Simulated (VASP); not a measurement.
# BN (P1) in VASP: single point with PBEsol

Aim: the single point of BN with PBEsol.

All numbers are computed with VASP 6.6.1; they aren't measurements. Logs are shortened: lines on timing, memory, paths and dates and some standing lists are left out, and cuts for length are marked.

### 1 The cell of the first run

The typed cell holds 4 atoms: a = 2.504 Å, b = 2.504 Å, c = 7.034 Å, α = 90.00°, β = 90.00°, γ = 120.00°.

### 2 Single point, PBEsol (atoms displaced along several vibrational modes)

Input file INCAR:

```
SYSTEM = BN
PREC = Accurate
ENCUT = 600
EDIFF = 1E-6
ISMEAR = 0
SIGMA = 0.05
LREAL = .False.
LASPH = .True.
NELM = 120
ALGO = Normal
ISIF = 2
LWAVE = .False.
LCHARG = .False.
GGA = PS
NBANDS = 16
GGA_COMPAT = .False.
```

Input file KPOINTS:

```
regular mesh
0
Gamma
  12 12 4
  0 0 0
```

Input file POSCAR:

```
BN
1.0
    2.5037762085      0.0000000000      0.0000000000
   -1.2518881043      2.1683338019      0.0000000000
    0.0000000000      0.0000000000      7.0340971178
B N
2 2
Direct
    0.3116061519      0.6666666667      0.2269124598
    0.6667049037      0.3333333333      0.7730875402
    0.3332997436      0.6666666667      0.7728143680
    0.6834388506      0.3333333333      0.2271856320
```

Potentials or basis: VASP PAW PBE potentials, release 64 (B, N).

Started as:

```bash
$ cat potpaw_PBE.64/B/POTCAR potpaw_PBE.64/N/POTCAR > POTCAR
$ mpirun -np 1 vasp_std > vasp.out
```

OUTCAR:

```text
SYSTEM = BN
   PREC = Accurate
   ENCUT = 600
   EDIFF = 1E-6
   ISMEAR = 0
   LREAL = .False.
   LASPH = .True.
   NELM = 120
   ISIF = 2
   GGA = PS

 ion  position               nearest neighbor table
   1  0.312  0.667  0.227-   4 1.36   4 1.45   4 1.53
   2  0.667  0.333  0.773-   3 1.45   3 1.45   3 1.45
   3  0.333  0.667  0.773-   2 1.45   2 1.45   2 1.45
   4  0.683  0.333  0.227-   1 1.36   1 1.45   1 1.53

  LATTYP: Found a hexagonal cell.
 ALAT       =     2.5037762085
 C/A-ratio  =     2.8093953022

  Lattice vectors:

 A1 = (   2.5037762085,   0.0000000000,   0.0000000000)
 A2 = (  -1.2518881043,   2.1683338019,   0.0000000000)
 A3 = (   0.0000000000,   0.0000000000,   7.0340971178)

Analysis of symmetry for initial positions (statically):
=====================================================================
 Subroutine PRICEL returns:
 Original cell was already a primitive cell.

 Routine SETGRP: Setting up the symmetry group for a
 hexagonal supercell.

 Subroutine GETGRP returns: Found  1 space group operations
 (whereof  1 operations were pure point group operations)
 out of a pool of 24 trial point group operations.

The static configuration has the point symmetry C_1 .

Analysis of symmetry for dynamics (positions and initial velocities):
=====================================================================
 Subroutine PRICEL returns:
 Original cell was already a primitive cell.

 Routine SETGRP: Setting up the symmetry group for a
 hexagonal supercell.

 Subroutine GETGRP returns: Found  1 space group operations
 (whereof  1 operations were pure point group operations)
 out of a pool of 24 trial point group operations.

The dynamic configuration has the point symmetry C_1 .

 Subroutine INISYM returns: Found  1 space group operations
 (whereof  1 operations are pure point group operations),
 and found     1 'primitive' translations

----------------------------------------------------------------------------------------

                                     Primitive cell

  volume of cell :      38.1883

  direct lattice vectors                    reciprocal lattice vectors
     2.503776209  0.000000000  0.000000000     0.399396718  0.230591803  0.000000000
    -1.251888104  2.168333802  0.000000000     0.000000000  0.461183605  0.000000000
     0.000000000  0.000000000  7.034097118     0.000000000  0.000000000  0.142164656

  length of vectors
     2.503776209  2.503776208  7.034097118     0.461183605  0.461183605  0.142164656

  position of ions in fractional coordinates (direct lattice)
     0.311606152  0.666666667  0.226912460
     0.666704904  0.333333333  0.773087540
     0.333299744  0.666666667  0.772814368
     0.683438851  0.333333333  0.227185632

  ion indices of the primitive-cell ions
   primitive index   ion index
                 1           1
                 2           2
                 3           3
                 4           4

----------------------------------------------------------------------------------------

 KPOINTS: regular mesh

Automatic generation of k-mesh.
 Grid dimensions read from file:
 generate k-points for:   12   12    4

 Generating k-lattice:

  Cartesian coordinates                     Fractional coordinates (reciprocal lattice)
     0.033283060  0.019215984  0.000000000     0.083333333  0.000000000  0.000000000
     0.000000000  0.038431967  0.000000000     0.000000000  0.083333333  0.000000000
     0.000000000  0.000000000  0.035541164     0.000000000  0.000000000  0.250000000

  Length of vectors
     0.038431967  0.038431967  0.035541164

  Shift w.r.t. Gamma in fractional coordinates (k-lattice)
     0.000000000  0.000000000  0.000000000

 Subroutine IBZKPT returns following result:
 ===========================================

 Found    292 irreducible k-points:

 Following reciprocal coordinates:
            Coordinates               Weight
  0.000000  0.000000  0.000000      1.000000
  0.083333 -0.000000  0.000000      2.000000
  0.000000  0.083333  0.000000      2.000000
 -0.083333  0.083333  0.000000      2.000000
  0.166667 -0.000000  0.000000      2.000000
  0.000000  0.166667  0.000000      2.000000
[... 16 lines left out ...]
  0.166667  0.083333  0.000000      2.000000
 -0.083333  0.250000  0.000000      2.000000
 [... further k-points ...]
   k-points           NKPTS =    292   k-points in BZ     NKDIM =    292   number of bands    NBANDS=     16
   number of dos      NEDOS =    301   number of ions     NIONS =      4
   total plane-waves  NPLWV =  22400
   dimension x,y,z NGX =    20 NGY =   20 NGZ =   56
   dimension x,y,z NGXF=    40 NGYF=   40 NGZF=  112
   ions per type =               2   2
   NGX,Y,Z   is equivalent  to a cutoff of  13.28, 13.28, 13.24 a.u.
   NGXF,Y,Z  is equivalent  to a cutoff of  26.56, 26.56, 26.47 a.u.
 SYSTEM =  BN
   PREC   = accura    normal or accurate (medium, high low for compatibility)
   ISTART =      0    job   : 0-new  1-cont  2-samecut
   ICHARG =      2    charge: 1-file 2-atom 10-const
   ISPIN  =      1    spin polarized calculation?
   LNONCOLLINEAR =      F non collinear calculations
   LSORBIT =      F    spin-orbit coupling
   LASPH  =      T    aspherical Exc in radial PAW
   ENCUT  =  600.0 eV  44.10 Ry    6.64 a.u.   5.00  5.00 14.05*2*pi/ulx,y,z
   NELM   =    120;   NELMIN=  2; NELMDL= -5     # of ELM steps
   EDIFF  = 0.1E-05   stopping-criterion for ELM
   LREAL  =      F    real-space projection
   EDIFFG = 0.1E-04   stopping-criterion for IOM
   NSW    =      0    number of steps for IOM
   IBRION =     -1    ionic relax: 0-MD 1-quasi-New 2-CG
   NFREE  =      0    steps in history (QN), initial steepest desc. (CG)
   ISIF   =      2    stress and relaxation
   ISYM   =      2    0-nonsym 1-usesym 2-fastsym
   POTIM  = 0.5000    time-step for ionic-motion
   TEBEG  =    0.0;   TEEND  =   0.0 temperature during run
   PSTRESS=    0.0 pullay stress
   NELECT =      16.0000    total number of electrons
   NUPDOWN=      -1.0000    fix difference up-down
   EMIN   =  10.00;   EMAX   =-10.00  energy-range for DOS
   EFERMI =   0.00;   METHOD = LEGACY
   ISMEAR =     0;   SIGMA  =   0.05  broadening in eV -4-tet -1-fermi 0-gaus
   EFERMI_NEDOS =   21; number of points for ismear=-14 and -15
   IALGO  =     38    algorithm
   IMIX   =      4    mixing-type and parameters
     AMIX     =   0.40;   BMIX     =  1.00
     AMIX_MAG =   1.60;   BMIX_MAG =  1.00
  volume/ion in A,a.u.               =       9.55        64.43
  Fermi-wavevector in a.u.,A,eV,Ry     =   1.225006  2.314925 20.417437  1.500639
  Thomas-Fermi vector in A             =   2.360060
   LORBIT       =      0    0 simple, 1 ext, 2 COOP (PROOUT), +10 PAW based schemes
   GGA     = PS    functional components
   LHFCALC =     F    Hartree Fock is set to
   AEXX    =    0.0000 exact exchange contribution
   IVDW    =     0    specifies the selected vdW correction
   LEPSILON=     F    determine dielectric tensor
   LRPA    =     F    only Hartree local field effects (RPA)
 non-spin polarized calculation
 Gauss-broadening in eV      SIGMA  =   0.05
  energy-cutoff  :      600.00
  volume of cell :       38.19
 maximum number of plane-waves:      1297
   NGX =  9   NGY =  9   NGZ = 29

 number of electron      15.9999998 magnetization

 Free energy of the ion-electron system (eV)
  ---------------------------------------------------
  ext. energy  EPLUGINS =         0.00000000
  ---------------------------------------------------
  free energy    TOTEN  =       -36.37202482 eV

  energy without entropy =      -36.37202482  energy(sigma->0) =      -36.37202482

 E-fermi :   1.9897     XC(G=0):  -9.8760

 val. band max:        1.7327739096   @ k =   0.3333   0.3333   0.5000
 cond. band min:       5.7244427795   @ k =   0.5000  -0.0000   0.0000
 fundamental gap:      3.9916688699
 Fermi energy:         1.9896661462

 k-point     1 :       0.0000    0.0000    0.0000
  band No.  band energies     occupation
      1     -16.0041      2.00000
      2     -15.7561      2.00000
      3      -4.4023      2.00000
      4      -2.6028      2.00000
      5      -0.6432      2.00000
      6       0.4397      2.00000
[... 8 lines left out ...]
     15      14.6376      0.00000
     16      14.9345      0.00000

 k-point     2 :       0.0833   -0.0000    0.0000
  band No.  band energies     occupation
      1     -15.8701      2.00000
      2     -15.6260      2.00000
      3      -4.2140      2.00000
      4      -2.4305      2.00000
      5      -1.0871      2.00000
      6      -0.1216      2.00000
[... 8 lines left out ...]
     15      14.1958      0.00000
     16      14.9708      0.00000

 k-point     3 :       0.0000    0.0833    0.0000
  band No.  band energies     occupation
      1     -15.8685      2.00000
      2     -15.6243      2.00000
      3      -4.2159      2.00000
      4      -2.4329      2.00000
      5      -1.0155      2.00000
      6      -0.1202      2.00000
[... 8 lines left out ...]
     15      14.3240      0.00000
     16      15.2760      0.00000

 k-point     4 :      -0.0833    0.0833    0.0000
  band No.  band energies     occupation
      1     -15.8666      2.00000
      2     -15.6222      2.00000
      3      -4.2180      2.00000
      4      -2.4356      2.00000
      5      -0.8722      2.00000
      6      -0.1189      2.00000
[... 8 lines left out ...]
     15      14.3444      0.00000
     16      15.4068      0.00000
[... 324 lines left out ...]
 k-point    22 :      -0.1667    0.0833    0.0000
  band No.  band energies     occupation
      1     -15.6001      2.00000
      2     -15.3637      2.00000
      3      -3.8472      2.00000
      4      -2.1008      2.00000
      5      -1.6166      2.00000
      6      -1.0395      2.00000
[... 8 lines left out ...]
     15      14.8898      0.00000
     16      15.8518      0.00000

 k-point    23 :       0.1667    0.0833    0.0000
  band No.  band energies     occupation
      1     -15.0954      2.00000
      2     -14.8739      2.00000
      3      -3.1886      2.00000
      4      -3.0850      2.00000
      5      -2.5345      2.00000
      6      -1.4210      2.00000
[... 8 lines left out ...]
     15      15.5315      0.00000
     16      16.2977      0.00000

 k-point    24 :      -0.0833    0.2500    0.0000
  band No.  band energies     occupation
      1     -15.0727      2.00000
      2     -14.8516      2.00000
      3      -3.1378      2.00000
      4      -2.7333      2.00000
      5      -2.5321      2.00000
      6      -1.4586      2.00000
[... 8 lines left out ...]
     15      15.8993      0.00000
     16      16.8407      0.00000

 [... further k-points ...]

------------------------ aborting loop because EDIFF is reached ----------------------------------------

  FORCE on cell =-STRESS in cart. coord.  units (eV):
  Direction    XX          YY          ZZ          XY          YZ          ZX
  --------------------------------------------------------------------------------------
  -------------------------------------------------------------------------------------
  Total        0.8903612      0.5730597      0.1170873      1.3340290     -0.0041794     -0.0127505
  in kB       37.3548349     24.0425441      4.9123611     55.9687809     -0.1753461     -0.5349415
  external PRESSURE =      22.1032467 kB  Pullay stress =       0.0000000 kB

 VOLUME and BASIS-vectors are now :
 -----------------------------------------------------------------------------
  energy-cutoff  :      600.00
  volume of cell :       38.19
      direct lattice vectors                 reciprocal lattice vectors
     2.503776209  0.000000000  0.000000000     0.399396718  0.230591803  0.000000000
    -1.251888104  2.168333802  0.000000000     0.000000000  0.461183605  0.000000000
     0.000000000  0.000000000  7.034097118     0.000000000  0.000000000  0.142164656

 POSITION                                       TOTAL-FORCE (eV/Angst)
 -----------------------------------------------------------------------------------
     -0.05440      1.44556      1.59612         4.045520      0.613399      0.032812
      1.25198      0.72278      5.43797        -0.006679     -0.000122     -0.034918
     -0.00008      1.44556      5.43605         0.008748      0.001408     -0.046140
      1.29388      0.72278      1.59805        -4.047590     -0.614685      0.048247
 -----------------------------------------------------------------------------------
    total drift:                               -0.000162     -0.000068     -0.000009

  FREE ENERGIE OF THE ION-ELECTRON SYSTEM (eV)
  ---------------------------------------------------
  free  energy   TOTEN  =       -36.3720248246 eV

  energy  without entropy=      -36.3720248246  energy(sigma->0) =      -36.37202482
```

It took 2.8 min on 1 thread of AMD EPYC 7R43 (Zen 3), shared host; peak memory 0.25 GiB.

What came out:

* Free energy: -36.3720 eV
* Pressure: 2.2 GPa
* Largest force: 4.094 eV/Å
* Band gap on the k mesh: 3.99 eV (least direct gap 4.39 eV)

Forces in eV/Å, atoms in the order of the input:
```
B    4.046  0.613  0.033
B   -0.007  0.000 -0.035
N    0.009  0.001 -0.046
N   -4.048 -0.615  0.048
```

Caveat: the cell differs from its parent crystal (atoms displaced along several vibrational modes); the PAW data sets were made with another functional, which shifts forces and pressure a little. A k mesh can miss the band edges.
